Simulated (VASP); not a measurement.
Here is a VASP 6.6.1 calculation.

File INCAR:

```
SYSTEM = PbF2
PREC = Accurate
ENCUT = 520
EDIFF = 1E-6
ISMEAR = 0
SIGMA = 0.05
LREAL = .FALSE.
LASPH = .TRUE.
NELM = 100
ALGO = Normal
ISIF = 2
LWAVE = .FALSE.
LCHARG = .FALSE.
GGA = PE
IVDW = 12
NBANDS = 21
```

KPOINTS

```
regular mesh
0
G
  8 8 8
  0 0 0
```

The input POSCAR:

```
PbF2
1.0
    0.0000000000      3.0589455000      2.9253022500
    3.0589455000      0.0000000000      2.9253022500
    3.0589455000      3.0589455000      0.0000000000
Pb F
1 2
Direct
    0.0000000000      0.0000000000      0.0000000000
    0.2500000000      0.2500000000      0.2500000000
    0.7500000000      0.7500000000      0.7500000000
```

Potentials or basis: VASP PAW PBE potentials, release 64 (Pb_d, F).

Command:

```bash
$ cat potpaw_PBE.64/Pb_d/POTCAR potpaw_PBE.64/F/POTCAR > POTCAR
$ mpirun -np 1 vasp_std > vasp.out
```

What does it give for the band gap on the k mesh?

4.26 eV (least direct gap 4.51 eV).

Estimate the pressure.

-2.4 GPa.

What does it give for the dispersion energy per atom?

-0.146 eV.

Stress tensor (GPa, compression positive):
```
-3.15  0.00  0.00
 0.00 -3.15  0.00
 0.00  0.00 -0.77
```

Caveat: the cell differs from its parent crystal (strain +0.030 along x and y, -0.015 along z); spin-orbit coupling is left out, which moves the levels of the heavy elements. A k mesh can miss the band edges.

The PBE+D3(BJ) single point behind this (3 atoms in its input) took 21 s of wall time on one MPI rank of Intel Xeon 6975P-C (Granite Rapids). The host was shared with other jobs, which can slow a run.
